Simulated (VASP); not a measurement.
# InSb (R3m) in VASP: a series of runs

InSb is run at these levels: LDA; tasks: single point.

Program: VASP 6.6.1. These are calculated values, not measurements. Logs are shortened: lines on timing, memory, paths and dates and some standing lists are left out, and cuts for length are marked.

**1. The cell of the first run**

Symmetry: R3m, No. 160, trigonal system. Conventional cell: a = 4.572 Å, b = 4.572 Å, c = 11.060 Å, α = 90.00°, β = 90.00°, γ = 120.00°. Within 3.7 Å of In (site symmetry 3m) lie 4 Sb at 2.78 to 2.79 Å. Sb (site symmetry 3m) has 4 In at 2.78 to 2.79 Å within 3.7 Å.

**2. Single point, LDA (strained cell)**

File INCAR:

```
SYSTEM = InSb
ALGO = Normal
EDIFF = 1E-6
ENCUT = 500
GGA_COMPAT = .FALSE.
ISIF = 2
ISMEAR = 0
LASPH = .TRUE.
LCHARG = .TRUE.
LELF = .TRUE.
LREAL = .FALSE.
LVHAR = .TRUE.
LWAVE = .FALSE.
NBANDS = 16
NELM = 120
PREC = Accurate
SIGMA = 0.1
```

File KPOINTS:

```
k-points
0
G
  9 9 9
  0 0 0
```

File POSCAR:

```
InSb
1.0
   -0.0268761429      3.2063238427      3.2063238427
    3.2063238427     -0.0268761429      3.2063238427
    3.2063238427      3.2063238427     -0.0268761429
In Sb
1 1
Direct
   -0.0007326718     -0.0007326718     -0.0007326718
    0.2507326718      0.2507326718      0.2507326718
```

Potentials or basis: VASP PAW LDA potentials, release 64 (In_d, Sb).

Command:

```console
$ cat potpaw_LDA.64/In_d/POTCAR potpaw_LDA.64/Sb/POTCAR > POTCAR
$ mpirun -np 1 vasp_std > vasp.out
```

OUTCAR:

```text
SYSTEM = InSb
   EDIFF = 1E-6
   ENCUT = 500
   ISIF = 2
   ISMEAR = 0
   LASPH = .TRUE.
   LREAL = .FALSE.
   NELM = 120
   PREC = Accurate

 ion  position               nearest neighbor table
   1  0.999  0.999  0.999-   2 2.78   2 2.79   2 2.79   2 2.79
   2  0.251  0.251  0.251-   1 2.78   1 2.79   1 2.79   1 2.79

  LATTYP: Found a trigonal (rhomboedric) cell.
 ALAT       =     4.5345063122
 COS(alpha) =     0.4916005000

  Lattice vectors:

 A1 = (  -0.0268761429,   3.2063238427,   3.2063238427)
 A2 = (   3.2063238427,  -0.0268761429,   3.2063238427)
 A3 = (   3.2063238427,   3.2063238427,  -0.0268761429)

Analysis of symmetry for initial positions (statically):
=====================================================================
 Subroutine PRICEL returns:
 Original cell was already a primitive cell.

 Routine SETGRP: Setting up the symmetry group for a
 trigonal (rhombohedral) supercell.

 Subroutine GETGRP returns: Found  6 space group operations
 (whereof  6 operations were pure point group operations)
 out of a pool of 12 trial point group operations.

The static configuration has the point symmetry C_3v.

Analysis of symmetry for dynamics (positions and initial velocities):
=====================================================================
 Subroutine PRICEL returns:
 Original cell was already a primitive cell.

 Routine SETGRP: Setting up the symmetry group for a
 trigonal (rhombohedral) supercell.

 Subroutine GETGRP returns: Found  6 space group operations
 (whereof  6 operations were pure point group operations)
 out of a pool of 12 trial point group operations.

The dynamic configuration has the point symmetry C_3v.

 Subroutine INISYM returns: Found  6 space group operations
 (whereof  6 operations are pure point group operations),
 and found     1 'primitive' translations

----------------------------------------------------------------------------------------

                                     Primitive cell

  volume of cell :      66.7542

  direct lattice vectors                    reciprocal lattice vectors
    -0.026876143  3.206323843  3.206323843    -0.153994688  0.155296418  0.155296418
     3.206323843 -0.026876143  3.206323843     0.155296418 -0.153994688  0.155296418
     3.206323843  3.206323843 -0.026876143     0.155296418  0.155296418 -0.153994688

  length of vectors
     4.534506312  4.534506312  4.534506312     0.268231838  0.268231838  0.268231838

  position of ions in fractional coordinates (direct lattice)
     0.999267328  0.999267328  0.999267328
     0.250732672  0.250732672  0.250732672

  ion indices of the primitive-cell ions
   primitive index   ion index
                 1           1
                 2           2

----------------------------------------------------------------------------------------

 KPOINTS: k-points

Automatic generation of k-mesh.
 Grid dimensions read from file:
 generate k-points for:    9    9    9

 Generating k-lattice:

  Cartesian coordinates                     Fractional coordinates (reciprocal lattice)
    -0.017110521  0.017255158  0.017255158     0.111111111  0.000000000  0.000000000
     0.017255158 -0.017110521  0.017255158     0.000000000  0.111111111  0.000000000
     0.017255158  0.017255158 -0.017110521     0.000000000  0.000000000  0.111111111

  Length of vectors
     0.029803538  0.029803538  0.029803538

  Shift w.r.t. Gamma in fractional coordinates (k-lattice)
     0.000000000  0.000000000  0.000000000

 Subroutine IBZKPT returns following result:
 ===========================================

 Found     85 irreducible k-points:

 Following reciprocal coordinates:
            Coordinates               Weight
  0.000000  0.000000  0.000000      1.000000
  0.111111  0.000000 -0.000000      6.000000
  0.222222  0.000000  0.000000      6.000000
  0.333333  0.000000  0.000000      6.000000
  0.444444  0.000000  0.000000      6.000000
  0.111111  0.111111  0.000000      6.000000
[... 16 lines left out ...]
 -0.333333  0.333333  0.000000      6.000000
  0.444444  0.444444  0.000000      6.000000
 [... further k-points ...]
   k-points           NKPTS =     85   k-points in BZ     NKDIM =     85   number of bands    NBANDS=     16
   number of dos      NEDOS =    301   number of ions     NIONS =      2
   total plane-waves  NPLWV =  46656
   dimension x,y,z NGX =    36 NGY =   36 NGZ =   36
   dimension x,y,z NGXF=    72 NGYF=   72 NGZF=   72
   ions per type =               1   1
   NGX,Y,Z   is equivalent  to a cutoff of  13.20, 13.20, 13.20 a.u.
   NGXF,Y,Z  is equivalent  to a cutoff of  26.40, 26.40, 26.40 a.u.
 SYSTEM =  InSb
   PREC   = accura    normal or accurate (medium, high low for compatibility)
   ISTART =      0    job   : 0-new  1-cont  2-samecut
   ICHARG =      2    charge: 1-file 2-atom 10-const
   ISPIN  =      1    spin polarized calculation?
   LNONCOLLINEAR =      F non collinear calculations
   LSORBIT =      F    spin-orbit coupling
   LASPH  =      T    aspherical Exc in radial PAW
   ENCUT  =  500.0 eV  36.75 Ry    6.06 a.u.   8.27  8.27  8.27*2*pi/ulx,y,z
   NELM   =    120;   NELMIN=  2; NELMDL= -5     # of ELM steps
   EDIFF  = 0.1E-05   stopping-criterion for ELM
   LREAL  =      F    real-space projection
   EDIFFG = 0.1E-04   stopping-criterion for IOM
   NSW    =      0    number of steps for IOM
   IBRION =     -1    ionic relax: 0-MD 1-quasi-New 2-CG
   NFREE  =      0    steps in history (QN), initial steepest desc. (CG)
   ISIF   =      2    stress and relaxation
   ISYM   =      2    0-nonsym 1-usesym 2-fastsym
   POTIM  = 0.5000    time-step for ionic-motion
   TEBEG  =    0.0;   TEEND  =   0.0 temperature during run
   PSTRESS=    0.0 pullay stress
   NELECT =      18.0000    total number of electrons
   NUPDOWN=      -1.0000    fix difference up-down
   EMIN   =  10.00;   EMAX   =-10.00  energy-range for DOS
   EFERMI =   0.00;   METHOD = LEGACY
   ISMEAR =     0;   SIGMA  =   0.10  broadening in eV -4-tet -1-fermi 0-gaus
   EFERMI_NEDOS =   21; number of points for ismear=-14 and -15
   IALGO  =     38    algorithm
   IMIX   =      4    mixing-type and parameters
     AMIX     =   0.40;   BMIX     =  1.00
     AMIX_MAG =   1.60;   BMIX_MAG =  1.00
  volume/ion in A,a.u.               =      33.38       225.24
  Fermi-wavevector in a.u.,A,eV,Ry     =   1.057644  1.998657 15.219623  1.118611
  Thomas-Fermi vector in A             =   2.192924
   LORBIT       =      0    0 simple, 1 ext, 2 COOP (PROOUT), +10 PAW based schemes
   GGA     = CA    functional components
   LHFCALC =     F    Hartree Fock is set to
   AEXX    =    0.0000 exact exchange contribution
   IVDW    =     0    specifies the selected vdW correction
   LEPSILON=     F    determine dielectric tensor
   LRPA    =     F    only Hartree local field effects (RPA)
 non-spin polarized calculation
 Gauss-broadening in eV      SIGMA  =   0.10
  energy-cutoff  :      500.00
  volume of cell :       66.75
 maximum number of plane-waves:      1732
 NGX is ok and might be reduce to    36
   NGX = 17   NGY = 17   NGZ = 17

 number of electron      17.9999997 magnetization

 Free energy of the ion-electron system (eV)
  ---------------------------------------------------
  ext. energy  EPLUGINS =         0.00000000
  ---------------------------------------------------
  free energy    TOTEN  =        -8.21262433 eV

  energy without entropy =       -8.21242319  energy(sigma->0) =       -8.21252376

 E-fermi :   5.1288     XC(G=0):  -9.0695

 val. band max:        5.0586803967   @ k =   0.0000   0.0000   0.0000
 cond. band min:       5.1503217364   @ k =   0.0000   0.0000   0.0000
 fundamental gap:      0.0916413397
 Fermi energy:         5.1288357480

 k-point     1 :       0.0000    0.0000    0.0000
  band No.  band energies     occupation
      1      -9.5120      2.00000
      2      -9.5117      2.00000
      3      -9.5117      2.00000
      4      -9.4193      2.00000
      5      -9.4193      2.00000
      6      -5.8026      2.00000
[... 8 lines left out ...]
     15      13.3850      0.00000
     16      13.3850      0.00000

 k-point     2 :       0.1111    0.0000   -0.0000
  band No.  band energies     occupation
      1      -9.5181      2.00000
      2      -9.5092      2.00000
      3      -9.5089      2.00000
      4      -9.4196      2.00000
      5      -9.4195      2.00000
      6      -5.6878      2.00000
[... 8 lines left out ...]
     15      12.6179      0.00000
     16      12.6687      0.00000

 k-point     3 :       0.2222    0.0000    0.0000
  band No.  band energies     occupation
      1      -9.5339      2.00000
      2      -9.5026      2.00000
      3      -9.5022      2.00000
      4      -9.4200      2.00000
      5      -9.4195      2.00000
      6      -5.3599      2.00000
[... 8 lines left out ...]
     15      12.2639      0.00000
     16      12.3687      0.00000

 k-point     4 :       0.3333    0.0000    0.0000
  band No.  band energies     occupation
      1      -9.5515      2.00000
      2      -9.4960      2.00000
      3      -9.4954      2.00000
      4      -9.4195      2.00000
      5      -9.4185      2.00000
      6      -4.8868      2.00000
[... 8 lines left out ...]
     15      12.7230      0.00000
     16      12.8840      0.00000

 k-point     5 :       0.4444    0.0000    0.0000
  band No.  band energies     occupation
      1      -9.5628      2.00000
      2      -9.4923      2.00000
      3      -9.4915      2.00000
      4      -9.4186      2.00000
      5      -9.4173      2.00000
      6      -4.4676      2.00000
[... 8 lines left out ...]
     15      13.7837      0.00000
     16      13.9802      0.00000

 k-point     6 :       0.1111    0.1111    0.0000
  band No.  band energies     occupation
      1      -9.5236      2.00000
      2      -9.5065      2.00000
      3      -9.5062      2.00000
      4      -9.4213      2.00000
      5      -9.4182      2.00000
      6      -5.6481      2.00000
[... 8 lines left out ...]
     15      11.8199      0.00000
     16      13.5059      0.00000

 k-point     7 :       0.2222    0.1111    0.0000
  band No.  band energies     occupation
      1      -9.5371      2.00000
      2      -9.5005      2.00000
      3      -9.4998      2.00000
      4      -9.4232      2.00000
      5      -9.4173      2.00000
      6      -5.3888      2.00000
[... 8 lines left out ...]
     15      12.4875      0.00000
     16      13.1817      0.00000

 k-point     8 :       0.3333    0.1111   -0.0000
  band No.  band energies     occupation
      1      -9.5528      2.00000
      2      -9.4946      2.00000
      3      -9.4928      2.00000
      4      -9.4237      2.00000
      5      -9.4165      2.00000
      6      -4.9560      2.00000
[... 8 lines left out ...]
     15      12.7282      0.00000
     16      13.4452      0.00000

 k-point     9 :       0.4444    0.1111    0.0000
  band No.  band energies     occupation
      1      -9.5646      2.00000
      2      -9.4905      2.00000
      3      -9.4887      2.00000
      4      -9.4221      2.00000
      5      -9.4163      2.00000
      6      -4.4913      2.00000
[... 8 lines left out ...]
     15      13.7305      0.00000
     16      14.3161      0.00000
[... 172 lines left out ...]
 k-point    19 :      -0.2222    0.2222    0.0000
  band No.  band energies     occupation
      1      -9.5586      2.00000
      2      -9.4918      2.00000
      3      -9.4892      2.00000
      4      -9.4221      2.00000
      5      -9.4193      2.00000
      6      -4.7158      2.00000
[... 8 lines left out ...]
     15      13.4454      0.00000
     16      14.3391      0.00000

 k-point    20 :       0.3333    0.3333    0.0000
  band No.  band energies     occupation
      1      -9.5807      2.00000
      2      -9.4765      2.00000
      3      -9.4755      2.00000
      4      -9.4350      2.00000
      5      -9.4122      2.00000
      6      -4.5345      2.00000
[... 8 lines left out ...]
     15      14.4440      0.00000
     16      15.2201      0.00000

 k-point    21 :       0.4444    0.3333    0.0000
  band No.  band energies     occupation
      1      -9.5893      2.00000
      2      -9.4716      2.00000
      3      -9.4712      2.00000
      4      -9.4364      2.00000
      5      -9.4117      2.00000
      6      -4.1442      2.00000
[... 8 lines left out ...]
     15      14.9416      0.00000
     16      15.2669      0.00000

 k-point    22 :      -0.4444    0.3333    0.0000
  band No.  band energies     occupation
      1      -9.5889      2.00000
      2      -9.4739      2.00000
      3      -9.4709      2.00000
      4      -9.4333      2.00000
      5      -9.4139      2.00000
      6      -3.8624      2.00000
[... 8 lines left out ...]
     15      14.0232      0.00000
     16      15.8406      0.00000

 k-point    23 :      -0.3333    0.3333    0.0000
  band No.  band energies     occupation
      1      -9.5812      2.00000
      2      -9.4795      2.00000
      3      -9.4756      2.00000
      4      -9.4277      2.00000
      5      -9.4175      2.00000
      6      -3.9340      2.00000
[... 8 lines left out ...]
     15      12.8885      0.00000
     16      16.0171      0.00000

 k-point    24 :       0.4444    0.4444    0.0000
  band No.  band energies     occupation
      1      -9.5988      2.00000
      2      -9.4658      2.00000
      3      -9.4645      2.00000
      4      -9.4404      2.00000
      5      -9.4101      2.00000
      6      -3.8754      2.00000
[... 8 lines left out ...]
     15      15.0906      0.00000
     16      15.7840      0.00000

 [... further k-points ...]

------------------------ aborting loop because EDIFF is reached ----------------------------------------

  FORCE on cell =-STRESS in cart. coord.  units (eV):
  Direction    XX          YY          ZZ          XY          YZ          ZX
  --------------------------------------------------------------------------------------
  -------------------------------------------------------------------------------------
  Total        0.1347185      0.1347185      0.1347185      0.1013149      0.1013149      0.1013149
  in kB        3.2333986      3.2333986      3.2333986      2.4316744      2.4316744      2.4316744
  external PRESSURE =       3.2333986 kB  Pullay stress =       0.0000000 kB

 VOLUME and BASIS-vectors are now :
 -----------------------------------------------------------------------------
  energy-cutoff  :      500.00
  volume of cell :       66.75
      direct lattice vectors                 reciprocal lattice vectors
    -0.026876143  3.206323843  3.206323843    -0.153994688  0.155296418  0.155296418
     3.206323843 -0.026876143  3.206323843     0.155296418 -0.153994688  0.155296418
     3.206323843  3.206323843 -0.026876143     0.155296418  0.155296418 -0.153994688

 POSITION                                       TOTAL-FORCE (eV/Angst)
 -----------------------------------------------------------------------------------
      6.38109      6.38109      6.38109        -0.002089     -0.002089     -0.002089
      1.60112      1.60112      1.60112         0.002089      0.002089      0.002089
 -----------------------------------------------------------------------------------
    total drift:                                0.000540      0.000540      0.000540

  FREE ENERGIE OF THE ION-ELECTRON SYSTEM (eV)
  ---------------------------------------------------
  free  energy   TOTEN  =        -8.2126243332 eV

  energy  without entropy=       -8.2124231936  energy(sigma->0) =       -8.21252376
```

Wall time 77 s (1 thread of Intel Xeon 8481C, shared host); peak memory 0.24 GiB.

Results:

```yaml
Free_energy: -8.2126 eV
Pressure: 0.3 GPa
Largest_force: 0.004 eV/Å
Band_gap_on_the_k_mesh: 0.09 eV
```

Forces on the atoms (eV/Å):
```
In  -0.002 -0.002 -0.002
Sb   0.002  0.002  0.002
```

Stress tensor (GPa, compression positive):
```
0.32 0.24 0.24
0.24 0.32 0.24
0.24 0.24 0.32
```

Levels at points of the mesh, in eV from the valence-band top:
```
           k point  band 5  band 6  band 7  band 8  band 9  band 10  band 11  band 12  band 13  band 14
(0.00, 0.00, 0.00)  -14.48  -10.86   -0.24    0.00    0.00     0.09     2.91     2.91     3.00     5.59
```

Caveat: the cell differs from its parent crystal (strained cell); semilocal functionals underestimate gaps, and a narrow one can read as zero; spin-orbit coupling is left out, which moves the levels of the heavy elements. A k mesh can miss the band edges.

**3. Single point, LDA**

File INCAR:

```
SYSTEM = InSb
PREC = Accurate
ENCUT = 500
EDIFF = 1E-6
ISMEAR = 0
SIGMA = 0.01
LREAL = .FALSE.
LASPH = .TRUE.
NELM = 120
ALGO = Normal
ISIF = 2
LWAVE = .FALSE.
LCHARG = .FALSE.
NBANDS = 16
GGA_COMPAT = .FALSE.
```

File KPOINTS:

```
Automatic mesh
0
G
  9 9 9
  0 0 0
```

POSCAR is that of step 2.

Potentials or basis: VASP PAW LDA potentials, release 64 (In_d, Sb).

Command:

```console
$ cat potpaw_LDA.64/In_d/POTCAR potpaw_LDA.64/Sb/POTCAR > POTCAR
$ mpirun -np 1 vasp_std > vasp.out
```

It took 1.9 min on 1 thread of Intel Xeon 8481C, shared host; peak memory 0.24 GiB.

It converged, with:

| Property | Result |
| --- | --- |
| Free energy | -8.2125 eV |
| Pressure | 0.3 GPa |
| Largest force | 0.007 eV/Å |
| Band gap on the k mesh | 0.09 eV |

Forces on the atoms (eV/Å):
```
In  -0.004 -0.004 -0.004
Sb   0.004  0.004  0.004
```

Stress tensor (GPa, compression positive):
```
0.32 0.24 0.24
0.24 0.32 0.24
0.24 0.24 0.32
```

Levels at points of the mesh, in eV from the valence-band top:
```csv
k point,band 5,band 6,band 7,band 8,band 9,band 10,band 11,band 12,band 13,band 14
"(0.00, 0.00, 0.00)",-14.48,-10.86,-0.24,0.00,0.00,0.09,2.91,2.91,3.00,5.59
```

Caveat: semilocal functionals underestimate gaps, and a narrow one can read as zero; spin-orbit coupling is left out, which moves the levels of the heavy elements.
